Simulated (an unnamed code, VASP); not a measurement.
## Two plane-wave programs on SrB

```
Sr B
1.0
     0.00000    2.67836    2.67836
     2.67836    0.00000    2.67836
     2.67836    2.67836    0.00000
Sr B
1 1
Direct
  0.50000 0.50000 0.50000
  0.00000 0.00000 0.00000
```

Change from the starting cell: species swapped into the GeTe type (Fm-3m, No. 225).

Alike in both runs: task relaxation of cell and atoms; functional PBE; k mesh 6 × 6 × 6; occupations gaussian, width 0.1 eV; no spin polarisation.

|  | VASP | unnamed code |
| --- | --- | --- |
| version | VASP 6.6.1 | unnamed code |
| potentials or method | VASP PAW PBE potentials, release 64 (Sr_sv, B) | scalar-relativistic, plane waves, PAW |
| plane-wave cutoff (eV) | 500 | 420 |
| valence electrons in the cell | 13 | 13 |

|  | VASP | unnamed code | unnamed code less VASP |
| --- | --- | --- | --- |
| gap on the k mesh at the Fermi level, each at its own relaxed structure (eV) | none | none | - |
| relaxed volume (Å³/atom) | 26.48 | 26.50 | +0.018 |
| relaxed length of the cell vector where the two differ most in proportion (Å) | 4.215 | 4.216 | +0.0009 |

A gap of «none» marks a metal or a gap that the smearing closes.

Noted on VASP's run: the volume moved by over 15 %.

How long it took:

|  | VASP | unnamed code |
| --- | --- | --- |
| wall time | not given | 4.8 s |
| run on | 1 core | 1 thread |
| processor | Intel Xeon Platinum 8375C (Ice Lake) | Intel Xeon Platinum 8375C (Ice Lake) |
| launch command | `mpirun -np 1 vasp_std > vasp.out` | `dft run input.yaml --threads 1 --pin off --max-ram 2048MiB --backend cpu --events-out ev --progress --plain --runs-dir out` |

Each run was timed once on a host shared with other jobs, which can slow it. The unnamed code's time covers its whole relaxation, of 7 steps. The unnamed code was a development build.
